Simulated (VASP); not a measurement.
# LaH3 (I4/mmm) in VASP: relaxation of cell and atoms with PBEsol

Aim: the relaxation of cell and atoms of LaH3 with PBEsol.

Program: VASP 6.6.1. These are calculated values, not measurements. Logs are shortened: lines on timing, memory, paths and dates and some standing lists are left out, and cuts for length are marked.

**1. The cell of the first run**

The structure is tetragonal, space group I4/mmm (No. 139). Conventional cell: a = 3.754 Å, b = 3.754 Å, c = 6.112 Å, α = 90.00°, β = 90.00°, γ = 90.00°. Within 3.2 Å of La (site symmetry 4/mmm) lie 14 H at 2.42 to 3.06 Å. Within 3.2 Å of H (site symmetry -4m2) lie 4 La at 2.42 Å and 10 H at 2.42 to 3.06 Å. Within 3.2 Å of H (site symmetry 4/mmm) lie 8 H at 2.42 Å and 6 La at 2.65 to 3.06 Å.

**2. Relaxation of cell and atoms, PBEsol, target pressure 30 GPa, at which the enthalpy is minimised**

File INCAR:

```
SYSTEM = LaH3
PREC     = Accurate       ! precision mode
ENCUT    = 500            ! plane-wave cutoff, eV
EDIFF    = 1E-7           ! SCF threshold, eV
ISMEAR   = -1             ! smearing method
SIGMA    = 0.1            ! smearing width, eV
LREAL    = .False.        ! projectors in reciprocal space
LASPH    = .True.         ! aspherical terms in the spheres
NELM     = 200            ! most SCF steps
ALGO     = Normal         ! electronic algorithm
ISIF     = 3              ! what is computed and relaxed
LWAVE    = .False.        ! write WAVECAR
LCHARG   = .False.        ! write CHGCAR
GGA      = PS             ! functional
IBRION   = 2              ! ionic algorithm
NSW      = 80             ! ionic steps
EDIFFG   = -0.02          ! ionic threshold
PSTRESS  = 300.0        
GGA_COMPAT= .False.      
NELMIN   = 4            
LMAXMIX  = 6              ! l up to which the mixer works
```

File KPOINTS:

```
regular mesh
0
Gamma
  8 8 8
  0 0 0
```

File POSCAR:

```
LaH3
1.0
   -1.8770680000      1.8770680000      3.0558590000
    1.8770680000     -1.8770680000      3.0558590000
    1.8770680000      1.8770680000     -3.0558590000
La H
1 3
Direct
    0.0000000000      0.0000000000      0.0000000000
    0.7500000000      0.2500000000      0.5000000000
    0.2500000000      0.7500000000      0.5000000000
    0.5000000000      0.5000000000      0.0000000000
```

Potentials or basis: VASP PAW PBE potentials, release 64 (La, H).

Started as:

```bash
> cat potpaw_PBE.64/La/POTCAR potpaw_PBE.64/H/POTCAR > POTCAR
> mpirun -np 1 vasp_std > vasp.out
```

OUTCAR:

```text
SYSTEM = LaH3
   PREC = Accurate
   ENCUT = 500
   EDIFF = 1E-7
   ISMEAR = -1
   LREAL = .False.
   LASPH = .True.
   NELM = 200
   ISIF = 3
   GGA = PS
   IBRION = 2
   NSW = 80
   EDIFFG = -0.02
   PSTRESS = 300.0
   NELMIN = 4

 ion  position               nearest neighbor table
   1  0.000  0.000  0.000-
   2  0.750  0.250  0.500-
   3  0.250  0.750  0.500-
   4  0.500  0.500  0.000-

  LATTYP: Found a body centered tetragonal cell.
 ALAT       =     3.7541360000
 C/A-ratio  =     1.6279958957

  Lattice vectors:

 A1 = (  -1.8770680000,   1.8770680000,   3.0558590000)
 A2 = (   1.8770680000,  -1.8770680000,   3.0558590000)
 A3 = (   1.8770680000,   1.8770680000,  -3.0558590000)

Analysis of symmetry for initial positions (statically):
=====================================================================
 Subroutine PRICEL returns:
 Original cell was already a primitive cell.

 Routine SETGRP: Setting up the symmetry group for a
 body centered tetragonal supercell.

 Subroutine GETGRP returns: Found 16 space group operations
 (whereof 16 operations were pure point group operations)
 out of a pool of 16 trial point group operations.

The static configuration has the point symmetry D_4h.

Analysis of symmetry for dynamics (positions and initial velocities):
=====================================================================
 Subroutine PRICEL returns:
 Original cell was already a primitive cell.

 Routine SETGRP: Setting up the symmetry group for a
 body centered tetragonal supercell.

 Subroutine GETGRP returns: Found 16 space group operations
 (whereof 16 operations were pure point group operations)
 out of a pool of 16 trial point group operations.

The dynamic configuration has the point symmetry D_4h.

 Subroutine INISYM returns: Found 16 space group operations
 (whereof 16 operations are pure point group operations),
 and found     1 'primitive' translations

----------------------------------------------------------------------------------------

                                     Primitive cell

  volume of cell :      43.0679

  direct lattice vectors                    reciprocal lattice vectors
    -1.877068000  1.877068000  3.055859000     0.000000000  0.266372875  0.163620115
     1.877068000 -1.877068000  3.055859000     0.266372875  0.000000000  0.163620115
     1.877068000  1.877068000 -3.055859000     0.266372875  0.266372875  0.000000000

  length of vectors
     4.047844214  4.047844214  4.047844214     0.312611661  0.312611661  0.376708133

  position of ions in fractional coordinates (direct lattice)
     0.000000000  0.000000000  0.000000000
     0.750000000  0.250000000  0.500000000
     0.250000000  0.750000000  0.500000000
     0.500000000  0.500000000  0.000000000

  ion indices of the primitive-cell ions
   primitive index   ion index
                 1           1
                 2           2
                 3           3
                 4           4

----------------------------------------------------------------------------------------

 KPOINTS: regular mesh

Automatic generation of k-mesh.
 Grid dimensions read from file:
 generate k-points for:    8    8    8

 Generating k-lattice:

  Cartesian coordinates                     Fractional coordinates (reciprocal lattice)
     0.000000000  0.033296609  0.020452514     0.125000000 -0.000000000  0.000000000
     0.033296609  0.000000000  0.020452514    -0.000000000  0.125000000  0.000000000
     0.033296609  0.033296609  0.000000000     0.000000000  0.000000000  0.125000000

  Length of vectors
     0.039076458  0.039076458  0.047088517

  Shift w.r.t. Gamma in fractional coordinates (k-lattice)
     0.000000000  0.000000000  0.000000000

 Subroutine IBZKPT returns following result:
 ===========================================

 Found     59 irreducible k-points:

 Following reciprocal coordinates:
            Coordinates               Weight
  0.000000  0.000000  0.000000      1.000000
  0.125000  0.000000  0.000000      8.000000
  0.250000  0.000000  0.000000      8.000000
  0.375000  0.000000  0.000000      8.000000
  0.500000  0.000000  0.000000      4.000000
  0.125000  0.125000  0.000000      8.000000
[... 16 lines left out ...]
  0.250000  0.125000  0.125000     16.000000
  0.375000  0.125000  0.125000      8.000000
 [... further k-points ...]
   k-points           NKPTS =     59   k-points in BZ     NKDIM =     59   number of bands    NBANDS=     11
   number of dos      NEDOS =    301   number of ions     NIONS =      4
   total plane-waves  NPLWV =  27000
   dimension x,y,z NGX =    30 NGY =   30 NGZ =   30
   dimension x,y,z NGXF=    60 NGYF=   60 NGZF=   60
   ions per type =               1   3
   NGX,Y,Z   is equivalent  to a cutoff of  12.32, 12.32, 12.32 a.u.
   NGXF,Y,Z  is equivalent  to a cutoff of  24.64, 24.64, 24.64 a.u.
 SYSTEM =  LaH3
   PREC   = accura    normal or accurate (medium, high low for compatibility)
   ISTART =      0    job   : 0-new  1-cont  2-samecut
   ICHARG =      2    charge: 1-file 2-atom 10-const
   ISPIN  =      1    spin polarized calculation?
   LNONCOLLINEAR =      F non collinear calculations
   LSORBIT =      F    spin-orbit coupling
   LASPH  =      T    aspherical Exc in radial PAW
   ENCUT  =  500.0 eV  36.75 Ry    6.06 a.u.   7.38  7.38  7.38*2*pi/ulx,y,z
   NELM   =    200;   NELMIN=  4; NELMDL= -5     # of ELM steps
   EDIFF  = 0.1E-06   stopping-criterion for ELM
   LREAL  =      F    real-space projection
   EDIFFG = -.2E-01   stopping-criterion for IOM
   NSW    =     80    number of steps for IOM
   IBRION =      2    ionic relax: 0-MD 1-quasi-New 2-CG
   NFREE  =      1    steps in history (QN), initial steepest desc. (CG)
   ISIF   =      3    stress and relaxation
   ISYM   =      2    0-nonsym 1-usesym 2-fastsym
   POTIM  = 0.5000    time-step for ionic-motion
   TEBEG  =    0.0;   TEEND  =   0.0 temperature during run
   PSTRESS=  300.0 pullay stress
   NELECT =      14.0000    total number of electrons
   NUPDOWN=      -1.0000    fix difference up-down
   EMIN   =  10.00;   EMAX   =-10.00  energy-range for DOS
   EFERMI =   0.00;   METHOD = LEGACY
   ISMEAR =    -1;   SIGMA  =   0.10  broadening in eV -4-tet -1-fermi 0-gaus
   EFERMI_NEDOS =   21; number of points for ismear=-14 and -15
   IALGO  =     38    algorithm
   IMIX   =      4    mixing-type and parameters
     AMIX     =   0.40;   BMIX     =  1.00
     AMIX_MAG =   1.60;   BMIX_MAG =  1.00
  volume/ion in A,a.u.               =      10.77        72.66
  Fermi-wavevector in a.u.,A,eV,Ry     =   1.125641  2.127152 17.239489  1.267067
  Thomas-Fermi vector in A             =   2.262319
   LORBIT       =      0    0 simple, 1 ext, 2 COOP (PROOUT), +10 PAW based schemes
   GGA     = PS    functional components
   LHFCALC =     F    Hartree Fock is set to
   AEXX    =    0.0000 exact exchange contribution
   IVDW    =     0    specifies the selected vdW correction
   LEPSILON=     F    determine dielectric tensor
   LRPA    =     F    only Hartree local field effects (RPA)
 conjugate gradient relaxation of ions
 non-spin polarized calculation
  energy-cutoff  :      500.00
  volume of cell :       43.07
 maximum number of plane-waves:      1118
 NGX is ok and might be reduce to    30

--------------------------------------- Ionic step        1  -------------------------------------------

 number of electron      13.9999998 magnetization

 Free energy of the ion-electron system (eV)
  ---------------------------------------------------
  ext. energy  EPLUGINS =         0.00000000
  ---------------------------------------------------
  free energy    TOTEN  =       -17.68041639 eV

  energy without entropy =      -17.67836911  energy(sigma->0) =      -17.67939275

------------------------ aborting loop because EDIFF is reached ----------------------------------------

  FORCE on cell =-STRESS in cart. coord.  units (eV):
  Direction    XX          YY          ZZ          XY          YZ          ZX
  --------------------------------------------------------------------------------------
  -------------------------------------------------------------------------------------
  Total       -0.6692468     -0.6692468     -1.0087987      0.0000000     -0.0000000      0.0000000
  in kB      -24.8968031    -24.8968031    -37.5285502      0.0000000     -0.0000000      0.0000000
  external PRESSURE =    -329.1073855 kB  Pullay stress =     300.0000000 kB
[... 25 lines left out ...]
  enthalpy is  TOTEN    =        -9.6161663100 eV   P V=        8.0642500806

--------------------------------------- Ionic step        2  -------------------------------------------

 number of electron      13.9999999 magnetization

 E-fermi :  10.4925     XC(G=0): -11.6803

 val. band max:       10.3324140690   @ k =  -0.1250   0.1250   0.0000
 cond. band min:      10.5517229754   @ k =   0.5000   0.0000   0.0000
 fundamental gap:      0.2193089064
 Fermi energy:        10.4924735835

 k-point     1 :       0.0000    0.0000    0.0000
  band No.  band energies     occupation
      1     -21.6238      2.00000
      2      -4.1511      2.00000
      3      -3.9928      2.00000
      4      -3.9928      2.00000
      5       2.5674      2.00000
      6       7.7248      2.00000
      7      10.7260      0.17643
      8      10.7263      0.17597
      9      12.0497      0.00000
     10      12.0497      0.00000
     11      12.9247      0.00000
[... 359 lines left out ...]
  enthalpy is  TOTEN    =       -10.7568211342 eV   P V=        5.7485399078

--------------------------------------- Ionic step        3  -------------------------------------------

 number of electron      13.9999999 magnetization

 Free energy of the ion-electron system (eV)
  ---------------------------------------------------
  ext. energy  EPLUGINS =         0.00000000
  ---------------------------------------------------
  free energy    TOTEN  =       -17.01686427 eV

  energy without entropy =      -17.01392388  energy(sigma->0) =      -17.01539408

 E-fermi :   9.7207     XC(G=0): -11.3641

 val. band max:        9.5241262607   @ k =  -0.1250   0.1250   0.0000
 cond. band min:       9.8128516377   @ k =   0.5000   0.0000   0.0000
 fundamental gap:      0.2887253770
 Fermi energy:         9.7207219505

 k-point     1 :       0.0000    0.0000    0.0000
  band No.  band energies     occupation
      1     -22.4659      2.00000
      2      -5.2321      2.00000
      3      -5.0927      2.00000
      4      -5.0927      2.00000
      5       1.8084      2.00000
      6       7.1026      2.00000
      7       9.8749      0.35270
      8       9.9628      0.16317
      9      11.2279      0.00000
     10      11.2279      0.00000
     11      12.0329      0.00000
[... 353 lines left out ...]
  FREE ENERGIE OF THE ION-ELECTRON SYSTEM (eV)
  ---------------------------------------------------
  free  energy   TOTEN  =       -17.0168642672 eV

  energy  without entropy=      -17.0139238833  energy(sigma->0) =      -17.01539408

  enthalpy is  TOTEN    =       -10.8545344487 eV   P V=        6.1623298185

 reached required accuracy - stopping structural energy minimisation
```

Run time: 4.4 min. Hardware: 1 thread of Intel Xeon (Emerald Rapids), shared host; peak memory 0.21 GiB.

Results:

```
Free energy                                                : -17.0169 eV
Relaxed volume                                             : 8.23 Å³/atom
Relaxed cell                                               : a = 3.698 Å, b = 3.698 Å, c = 3.698 Å, α = 124.62°, β = 124.62°, γ = 82.17°
Space group after relaxing (to 0.1 Å)                      : I4/mmm (No. 139)
Energy change on relaxing (the run minimises the enthalpy) : +165.9 meV/atom
Ionic steps                                                : 3
Pressure after relaxing                                    : 30.3 GPa
Band gap on the k mesh                                     : zero (bands 7 and 8 overlap by 0.06 eV)
```

Stress tensor (GPa, compression positive):
```
30.30  0.00  0.00
 0.00 30.30  0.00
 0.00  0.00 30.21
```

The path:
```
step  energy change (eV)  largest force (eV/Å)  pressure (GPa)  volume (Å³)
   1              0.0000                0.0000           -2.91        43.07
   2              1.1751                0.0000           44.54        30.70
   3              0.6636                0.0000           30.27        32.91
```

Final structure:
```cif
data_structure
_symmetry_space_group_name_H-M 'P 1'
_symmetry_Int_Tables_number 1
_cell_length_a 3.6976
_cell_length_b 3.6976
_cell_length_c 3.6976
_cell_angle_alpha 124.622
_cell_angle_beta 124.622
_cell_angle_gamma 82.165
_cell_volume 32.91
loop_
_atom_site_label
_atom_site_type_symbol
_atom_site_fract_x
_atom_site_fract_y
_atom_site_fract_z
_atom_site_occupancy
La1 La 0.00000 0.00000 0.00000 1
H1 H 0.75000 0.25000 0.50000 1
H2 H 0.25000 0.75000 0.50000 1
H3 H 0.50000 0.50000 0.00000 1
```

Levels at points of the mesh, in eV from the Fermi level:
```tsv
k point	band 5	band 6	band 7	band 8	band 9	band 10
(0.00, 0.00, 0.00)	-7.91	-2.62	0.15	0.24	1.51	1.51
(0.50, 0.00, 0.00)	-6.20	-2.59	-1.54	0.09	1.48	2.87
(0.50, 0.50, 0.00)	-6.24	-6.15	-1.20	2.51	3.00	3.07
(0.50, 0.50, 0.50)	-5.84	-5.39	-1.50	2.97	2.97	3.25
```

Caveat: the cell is relaxed towards a set pressure, so the run minimises the enthalpy, not the energy; the volume moved by over 15 % at a fixed basis, so the end points are rough; the PAW data sets were made with another functional, which shifts forces and pressure a little; spin-orbit coupling is left out, which moves the levels of the heavy elements.

The gap in the log of VASP goes by the Fermi energy; the results here count the filled bands.